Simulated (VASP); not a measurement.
# Ru in VASP: notebook

The runs below take Ru through single point, with LDA.

Program: VASP 6.6.1. These are calculated values, not measurements. Logs are shortened: lines on timing, memory, paths and dates and some standing lists are left out, and cuts for length are marked.

## Step 1: The cell of the first run

The cell holds a slab with vacuum, 5 atoms: a = 2.674 Å, b = 2.674 Å, c = 23.900 Å, α = 90.00°, β = 90.00°, γ = 120.00°.

## Step 2: Single point, LDA

Contents of INCAR:

```
SYSTEM = Ru
PREC = Accurate
ENCUT = 400
EDIFF = 1E-6
ISMEAR = 0
SIGMA = 0.1
LREAL = .FALSE.
LASPH = .TRUE.
NELM = 120
ALGO = Normal
ISIF = 2
LWAVE = .FALSE.
LCHARG = .FALSE.
LDIPOL = .TRUE.
IDIPOL = 3
DIPOL = 0.5 0.5 0.344
NBANDS = 43
GGA_COMPAT = .FALSE.
NELMDL = -8
```

Contents of KPOINTS:

```
regular mesh
0
G
  12 12 1
  0 0 0
```

Contents of POSCAR:

```
Ru
1.0
    2.6740588505      0.0000000000      0.0000000000
   -1.3370294252      2.3158028957      0.0000000000
    0.0000000000      0.0000000000     23.8999247755
Ru
5
Direct
    0.6666666667      0.3333333333      0.1673645435
    0.3333333333      0.6666666667      0.2557907839
    0.6666666667      0.3333333333      0.3443582822
    0.3333333333      0.6666666667      0.4334512798
    0.6666666667      0.3333333333      0.5188269374
```

Potentials or basis: VASP PAW LDA potentials, release 64 (Ru_pv).

Command:

```console
$ cat potpaw_LDA.64/Ru_pv/POTCAR > POTCAR
$ mpirun -np 1 vasp_std > vasp.out
```

OUTCAR:

```text
SYSTEM = Ru
   PREC = Accurate
   ENCUT = 400
   EDIFF = 1E-6
   ISMEAR = 0
   LREAL = .FALSE.
   LASPH = .TRUE.
   NELM = 120
   ISIF = 2
   NELMDL = -8

 ion  position               nearest neighbor table
   1  0.667  0.333  0.167-   2 2.62   2 2.62   2 2.62
   2  0.333  0.667  0.256-   1 2.62   1 2.62   1 2.62   3 2.62   3 2.62   3 2.62
   3  0.667  0.333  0.344-   2 2.62   2 2.62   2 2.62   4 2.63   4 2.63   4 2.63
   4  0.333  0.667  0.433-   5 2.56   5 2.56   5 2.56   3 2.63   3 2.63   3 2.63
   5  0.667  0.333  0.519-   4 2.56   4 2.56   4 2.56

  LATTYP: Found a hexagonal cell.
 ALAT       =     2.6740588505
 C/A-ratio  =     8.9376958817

  Lattice vectors:

 A1 = (   2.6740588505,   0.0000000000,   0.0000000000)
 A2 = (  -1.3370294252,   2.3158028957,   0.0000000000)
 A3 = (   0.0000000000,   0.0000000000,  23.8999247755)

Analysis of symmetry for initial positions (statically):
=====================================================================
 Subroutine PRICEL returns:
 Original cell was already a primitive cell.

 Routine SETGRP: Setting up the symmetry group for a
 hexagonal supercell.

 Subroutine GETGRP returns: Found  6 space group operations
 (whereof  6 operations were pure point group operations)
 out of a pool of 24 trial point group operations.

The static configuration has the point symmetry C_3v.

Analysis of symmetry for dynamics (positions and initial velocities):
=====================================================================
 Subroutine PRICEL returns:
 Original cell was already a primitive cell.

 Routine SETGRP: Setting up the symmetry group for a
 hexagonal supercell.

 Subroutine GETGRP returns: Found  6 space group operations
 (whereof  6 operations were pure point group operations)
 out of a pool of 24 trial point group operations.

The dynamic configuration has the point symmetry C_3v.

 Subroutine INISYM returns: Found  6 space group operations
 (whereof  6 operations are pure point group operations),
 and found     1 'primitive' translations

----------------------------------------------------------------------------------------

                                     Primitive cell

  volume of cell :     148.0025

  direct lattice vectors                    reciprocal lattice vectors
     2.674058850  0.000000000  0.000000000     0.373963348  0.215907840  0.000000000
    -1.337029425  2.315802896  0.000000000     0.000000000  0.431815679  0.000000000
[... 95 lines left out ...]
   PSTRESS=    0.0 pullay stress
   NELECT =      70.0000    total number of electrons
   NUPDOWN=      -1.0000    fix difference up-down
   EMIN   =  10.00;   EMAX   =-10.00  energy-range for DOS
   EFERMI =   0.00;   METHOD = LEGACY
   ISMEAR =     0;   SIGMA  =   0.10  broadening in eV -4-tet -1-fermi 0-gaus
   EFERMI_NEDOS =   21; number of points for ismear=-14 and -15
   IALGO  =     38    algorithm
   IMIX   =      4    mixing-type and parameters
     AMIX     =   0.40;   BMIX     =  1.00
     AMIX_MAG =   1.60;   BMIX_MAG =  1.00
  volume/ion in A,a.u.               =      29.60       199.75
  Fermi-wavevector in a.u.,A,eV,Ry     =   1.275512  2.410368 22.135731  1.626930
  Thomas-Fermi vector in A             =   2.408220
   LORBIT       =      0    0 simple, 1 ext, 2 COOP (PROOUT), +10 PAW based schemes
   GGA     = CA    functional components
   LHFCALC =     F    Hartree Fock is set to
   AEXX    =    0.0000 exact exchange contribution
   IVDW    =     0    specifies the selected vdW correction
   LEPSILON=     F    determine dielectric tensor
   LRPA    =     F    only Hartree local field effects (RPA)
 non-spin polarized calculation
 Gauss-broadening in eV      SIGMA  =   0.10
  energy-cutoff  :      400.00
  volume of cell :      148.00
 maximum number of plane-waves:      2749
 NGX is ok and might be reduce to    18

 dipolmoment           0.000000      0.000000      0.014657 electrons x Angstroem

 number of electron      70.0000023 magnetization

 dipolmoment           0.000000      0.000000     -0.002576 electrons x Angstroem

 Free energy of the ion-electron system (eV)
  ---------------------------------------------------
  ext. energy  EPLUGINS =         0.00000000
  ---------------------------------------------------
  free energy    TOTEN  =       -50.97743910 eV

  energy without entropy =      -50.94764779  energy(sigma->0) =      -50.96254345

 E-fermi :   2.9820     XC(G=0):  -7.3673

 val. band max:        2.9427218892   @ k =   0.1667   0.0833   0.0000
 cond. band min:       2.9845345973   @ k =   0.2500   0.1667   0.0000
 fundamental gap:      0.0418127082
 Fermi energy:         2.9819803600

 k-point     1 :       0.0000    0.0000    0.0000
  band No.  band energies     occupation
      1     -40.6259      2.00000
      2     -40.3340      2.00000
      3     -39.8456      2.00000
      4     -39.6765      2.00000
      5     -39.6765      2.00000
      6     -39.6154      2.00000
[... 863 lines left out ...]
     42      10.6075      0.00000
     43      10.6466      0.00000

------------------------ aborting loop because EDIFF is reached ----------------------------------------

 vacuum level on the upper side and lower side of the slab       (xc-potential included)        -0.237        -0.165

  FORCE on cell =-STRESS in cart. coord.  units (eV):
  Direction    XX          YY          ZZ          XY          YZ          ZX
  --------------------------------------------------------------------------------------
  -------------------------------------------------------------------------------------
  Total       -4.2166256     -4.2166256     -1.6358025     -0.0000000      0.0000000      0.0000000
  in kB      -45.6464007    -45.6464007    -17.7081162     -0.0000000      0.0000000      0.0000000
  external PRESSURE =     -36.3336392 kB  Pullay stress =       0.0000000 kB

 VOLUME and BASIS-vectors are now :
 -----------------------------------------------------------------------------
  energy-cutoff  :      400.00
  volume of cell :      148.00
      direct lattice vectors                 reciprocal lattice vectors
     2.674058850  0.000000000  0.000000000     0.373963348  0.215907840  0.000000000
    -1.337029425  2.315802896  0.000000000     0.000000000  0.431815679  0.000000000
     0.000000000  0.000000000 23.899924776     0.000000000  0.000000000  0.041841136

 POSITION                                       TOTAL-FORCE (eV/Angst)
 -----------------------------------------------------------------------------------
      1.33703      0.77193      4.00000         0.000000     -0.000000      0.709360
     -0.00000      1.54387      6.11338         0.000000      0.000000     -0.737719
      1.33703      0.77193      8.23014        -0.000000     -0.000000     -0.007836
     -0.00000      1.54387     10.35945        -0.000000      0.000000     -0.043305
      1.33703      0.77193     12.39992        -0.000000     -0.000000      0.079500
 -----------------------------------------------------------------------------------
    total drift:                               -0.000000      0.000000     -0.000556

  FREE ENERGIE OF THE ION-ELECTRON SYSTEM (eV)
  ---------------------------------------------------
  free  energy   TOTEN  =       -50.9774391039 eV

  energy  without entropy=      -50.9476477907  energy(sigma->0) =      -50.96254345

 vacuum level on the upper side and lower side of the slab         8.168         8.241
```

OSZICAR:

```text
N       E                     dE             d eps       ncg     rms          rms(c)
DAV:   1     0.656772137238E+03    0.65677E+03   -0.40364E+04  2074   0.132E+03
DAV:   2    -0.329552175699E+02   -0.68973E+03   -0.66930E+03  1786   0.437E+02
DAV:   3    -0.539338499253E+02   -0.20979E+02   -0.20055E+02  2033   0.742E+01
[... 24 lines left out ...]
DAV:  28    -0.509774111216E+02   -0.18548E-04   -0.35365E-06  1234   0.965E-03    0.583E-03
DAV:  29    -0.509774252112E+02   -0.14090E-04   -0.19593E-06  1002   0.655E-03    0.484E-03
DAV:  30    -0.509774283343E+02   -0.31230E-05   -0.24837E-07   916   0.237E-03    0.343E-03
DAV:  31    -0.509774362925E+02   -0.79582E-05   -0.57062E-07  1015   0.332E-03    0.217E-03
DAV:  32    -0.509774385284E+02   -0.22359E-05   -0.13390E-07   873   0.150E-03    0.205E-03
DAV:  33    -0.509774391039E+02   -0.57551E-06   -0.57808E-08   834   0.143E-03
   1 F= -.50977439E+02 E0= -.50962543E+02  d E =-.297913E-01
```

stdout:

```text
POSCAR found type information on POSCAR Ru
 POSCAR found :  1 types and       5 ions
 scaLAPACK will be used
 LDA part: xc-table for (Slater(with rela. corr.)+CA(PZ))
 , standard interpolation
 POSCAR, INCAR and KPOINTS ok, starting setup
 FFT: planning ... GRIDC
 FFT: planning ... GRID_SOFT
 FFT: planning ... GRID
 WAVECAR not read
 entering main loop
```

It took 2.7 min on 1 thread of Intel Xeon (Emerald Rapids), shared host; peak memory 0.21 GiB.

Results:

- Free energy: -50.9774 eV
- Largest force: 0.738 eV/Å
- Band gap on the k mesh: zero (bands 35 and 36 overlap by 2.63 eV)

Forces in eV/Å, atoms in the order of the input:
```
Ru   0.000  0.000  0.709
Ru   0.000  0.000 -0.738
Ru   0.000  0.000 -0.008
Ru   0.000  0.000 -0.043
Ru   0.000  0.000  0.080
```

## Step 3: Single point, LDA

INCAR is that of step 2.

KPOINTS is that of step 2.

Contents of POSCAR:

```
Ru
1.0
    2.6740588489      0.0000000000      0.0000000000
   -1.3370294244      2.3158028943      0.0000000000
    0.0000000000      0.0000000000     23.8999248192
Ru
5
Direct
    0.6666666667      0.3333333333      0.1673645432
    0.3333333333      0.6666666667      0.2557907834
    0.6666666667      0.3333333333      0.3443582823
    0.3333333333      0.6666666667      0.4334512803
    0.6666666667      0.3333333333      0.5188269383
```

Potentials or basis: VASP PAW LDA potentials, release 64 (Ru_pv).

Command:

```console
$ cat potpaw_LDA.64/Ru_pv/POTCAR > POTCAR
$ mpirun -np 1 vasp_std > vasp.out
```

Run time: 3.8 min. Hardware: 1 thread of Intel Xeon 8481C, shared host; peak memory 0.21 GiB.

Results (log left out):

```yaml
Free_energy: -50.9774 eV
Largest_force: 0.738 eV/Å
Band_gap_on_the_k_mesh: zero (bands 35 and 36 overlap by 2.63 eV)
```

Forces on the atoms (eV/Å):
```
Ru   0.000  0.000  0.709
Ru   0.000  0.000 -0.738
Ru   0.000  0.000 -0.008
Ru   0.000  0.000 -0.043
Ru   0.000  0.000  0.080
```

Levels at points of the mesh, in eV from the Fermi level:
| k point | band 32 | band 33 | band 34 | band 35 | band 36 | band 37 |
| --- | --- | --- | --- | --- | --- | --- |
| (0.00, 0.00, 0.00) | -2.04 | -2.04 | -1.33 | -1.06 | -1.06 | -0.23 |
| (0.50, 0.00, 0.00) | 0.60 | 0.72 | 1.00 | 1.50 | 1.55 | 1.67 |

The gap in the log of VASP goes by the Fermi energy; the results here count the filled bands.